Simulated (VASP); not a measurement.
Here is a VASP 6.6.1 calculation.

The input INCAR:

```
  ALGO = Normal
  EDIFF = 1E-6
  ENCUT = 600
  GGA = PE
  GGA_COMPAT = False
  ISIF = 2
  ISMEAR = -1
  LASPH = True
  LCHARG = False
  LMAXMIX = 4
  LNONCOLLINEAR = True
  LORBIT = 11
  LREAL = False
  LWAVE = False
  MAGMOM = 0 0 2 0.174 0 1.992
  NBANDS = 28
  NELM = 200
  PREC = Accurate
  SIGMA = 0.27211386245988
```

KPOINTS

```
k-points
0
Gamma
  2 2 2
```

The input POSCAR:

```
Fe
1.0
    2.8660000000      0.0000000000      0.0000000000
    0.0000000000      2.8660000000      0.0000000000
    0.0000000000      0.0000000000      2.8660000000
Fe
2
Direct
    0.0069783671      0.0000000000      0.0000000000
    0.5200000000      0.5000000000      0.5000000000
```

Potentials or basis: VASP PAW PBE potentials, release 64 (Fe).

Command:

```sh
$ cat potpaw_PBE.64/Fe/POTCAR > POTCAR
$ mpirun -np 1 vasp_ncl > vasp.out
```

Q: What does it give for the band gap on the k mesh?

A: Zero (bands 16 and 17 overlap by 0.44 eV).

Q: What does it give for the pressure?

A: 8.6 GPa.

Q: Estimate the net moment.

A: 4.64 μB per cell.

Forces on the atoms (eV/Å):
```
Fe   0.085  0.000  0.000
Fe  -0.085  0.000  0.000
```

Caveat: the k points lie up to 1.10 Å⁻¹ apart, too coarse for converged energies, forces and pressures; so wide a smearing shifts energies and pressures.

Timing: the PBE single point behind this (2 atoms in its input) took 50 s of wall time on one MPI rank of Intel Xeon 8481C. The host was shared with other jobs, which can slow a run.
